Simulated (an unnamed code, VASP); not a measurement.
# Os in VASP and in the unnamed code

```
CELL_PARAMETERS angstrom
2.68903 0.00000 0.00000
-1.34452 2.32877 0.00000
0.00000 0.00000 8.62961
ATOMIC_POSITIONS crystal
Os 0.00000 0.00000 0.00000
Os 0.00000 0.00000 0.50000
Os 0.33333 0.66667 0.25000
Os 0.66667 0.33333 0.75000
```

Alike in both runs: task single point; functional r2SCAN; k mesh 15 × 15 × 4; occupations fermi-dirac, width 0.1 eV; no spin polarisation.

|  | VASP | unnamed code |
| --- | --- | --- |
| version | VASP 6.6.1 | unnamed code |
| potentials or method | VASP PAW PBE potentials, release 64 (Os_sv_GW) | plane waves (500 eV) with PAW, scalar-relativistic |
| plane-wave cutoff (eV) | 620 | 500 |
| valence electrons in the cell | 64 | 64 |

VASP gave:

```
pressure (GPa)                                                : 18.1
traceless stress, the component that is largest in VASP (GPa) : 1.86
```

What did the unnamed code give for the same quantities?

Pressure (GPa): 18.8; traceless stress, the component that is largest in VASP (GPa): 1.86.

VASP's potentials were made for PBE, not for r2SCAN.

Spin-orbit coupling is off throughout.

Cost of the runs:

- unnamed code: 25 s of wall time on 1 thread of an Intel Xeon Platinum 8259CL (Skylake/Cascade Lake), started by `dft run input.yaml --threads 1 --pin off --max-ram 3584MiB --backend cpu --events-out ev --progress --plain --runs-dir out`.

Each time is that of a single run on a shared host, so it is rough. A run may also have computed things that aren't shown. The unnamed code was a development build. These times show the scale of the cost.
